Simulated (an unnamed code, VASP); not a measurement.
## P in VASP and in the unnamed code

```
P
1.0
     1.61465   -5.46118    0.00000
     1.61465    5.46118    0.00000
     0.00000    0.00000    4.41963
P
4
Direct
  0.09447 0.90553 0.91416
  0.59447 0.40553 0.58584
  0.90553 0.09447 0.08584
  0.40553 0.59447 0.41416
```

Alike in both runs: task single point; functional PBE; k mesh 9 × 9 × 7; occupations fermi-dirac, width 0.05 eV; no spin polarisation.

|  | VASP | unnamed code |
| --- | --- | --- |
| version | VASP 6.6.1 | unnamed code |
| potentials or method | VASP PAW PBE potentials, release 64 (P) | plane waves (420 eV) with PAW, scalar-relativistic |
| plane-wave cutoff (eV) | 520 | 420 |
| valence electrons in the cell | 20 | 20 |

The unnamed code gave:

```
pressure (GPa)                                                : 6.8
traceless stress, the component that is largest in VASP (GPa) : 1.30
```

**Question.** Which values does VASP return?

**Answer.** Pressure (GPa): 6.4; traceless stress, the component that is largest in VASP (GPa): 1.31.
